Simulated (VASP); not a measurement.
Wanted: the native input for a VASP 6.6.1 run.

```yaml
Task: single point
Functional: PBE
Potentials_or_basis: VASP PAW PBE potentials, release 64 (Ba_sv, Te)
Cutoff: 520 eV
k_mesh: 6 × 6 × 4
Occupations: gaussian, width 0.01 eV
Spin: no spin polarisation
Dipole_correction: no
Further_INCAR_settings: ALGO = Normal; EDIFF = 1e-06; NBANDS = 24
```

The structure of BaTe lies in POSCAR:

```
BaTe
1.0
    5.9118534724      0.0000000000      0.0000000000
   -2.9559267362      5.1198152905      0.0000000000
    0.0000000000      0.0000000000      6.9329367218
Ba Te
2 2
Direct
    0.3333333333      0.6666666667     -0.0624967047
    0.6666666667      0.3333333333      0.4375032953
    0.3333333333      0.6666666667      0.4374967047
    0.6666666667      0.3333333333      0.9374967047
```

These files were run (other wordings do the same):

INCAR

```
SYSTEM = BaTe
PREC = Accurate
ENCUT = 520
EDIFF = 1E-6
ISMEAR = 0
SIGMA = 0.01
LREAL = .False.
LASPH = .True.
NELM = 60
ALGO = Normal
ISIF = 2
LWAVE = .False.
LCHARG = .False.
GGA = PE
NBANDS = 24
```

KPOINTS

```
regular mesh
0
Gamma
  6 6 4
  0 0 0
```

Potentials or basis: VASP PAW PBE potentials, release 64 (Ba_sv, Te).

Command:

```sh
$ cat potpaw_PBE.64/Ba_sv/POTCAR potpaw_PBE.64/Te/POTCAR > POTCAR
$ mpirun -np 1 vasp_std > vasp.out
```

Results of the run:

The pressure is 1.0 GPa and the band gap on the k mesh is 1.83 eV (least direct gap 2.12 eV).

Caveat: the structure was generated, so it needn't be the stable form of BaTe; spin-orbit coupling is left out, which moves the levels of the heavy elements.

Wall time 120 s on 1 thread of Intel(R) Xeon(R) Platinum 8488C (Sapphire Rapids), with other jobs on the host, peak memory 0.39 GiB.
